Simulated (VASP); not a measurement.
Write the native input for VASP 6.6.1 that does the following.

* Task: single point
* Functional: PBE
* Dispersion: D3(BJ)
* Potentials or basis: VASP PAW PBE potentials, release 64 (Mo_sv, S)
* Cutoff: 520 eV
* k mesh: 8 × 8 × 8
* Occupations: gaussian, width 0.05 eV
* Spin: collinear spin
* Starting moments: [0.05, 0.0, 0.0] μB
* Dipole correction: no
* Further INCAR settings: ALGO = Normal; EDIFF = 1e-07; NBANDS = 24

The structure of MoS2 lies in POSCAR:

```
MoS2
1.0
    1.5746357651      0.9091163829      5.9813004502
   -1.5746357651      0.9091163829      5.9813004502
    0.0000000000     -1.8182327657      5.9813004502
Mo S
1 2
Direct
    0.0000000000      0.0000000000      0.0000000000
    0.7555683589      0.7555683589      0.7555683589
    0.2444316411      0.2444316411      0.2444316411
```

One way to write it, as run:

INCAR

```
PREC = Accurate
ENCUT = 520
EDIFF = 1E-7
ISMEAR = 0
SIGMA = 0.05
LREAL = False
LASPH = True
NELM = 150
ALGO = Normal
ISIF = 2
LWAVE = False
LCHARG = True
ISPIN = 2
MAGMOM = 0.05 0 0
LORBIT = 11
LMAXMIX = 4
GGA = PE
IVDW = 12
LELF = True
LVHAR = True
NBANDS = 24
```

KPOINTS

```
Automatic mesh
0
Gamma
  8 8 8
```

Potentials or basis: VASP PAW PBE potentials, release 64 (Mo_sv, S).

Command:

```sh
$ cat potpaw_PBE.64/Mo_sv/POTCAR potpaw_PBE.64/S/POTCAR > POTCAR
$ mpirun -np 1 vasp_std > vasp.out
```

Results of the run:

```
Pressure                                              : -0.7 GPa
Largest force                                         : 0.011 eV/Å
Band gap on the k mesh                                : zero (filled and empty bands overlap)
Net moment                                            : 0.00 μB per cell
Valence electrons inside the program's atomic spheres : Mo 12.43; S 3.69
Dispersion energy per atom                            : -0.443 eV
```

Caveat: three body term missing.

Wall time 5.5 min on 1 thread of AMD EPYC 9R45 96-Core Processor (Zen 5), on a shared host, peak memory 0.43 GiB.
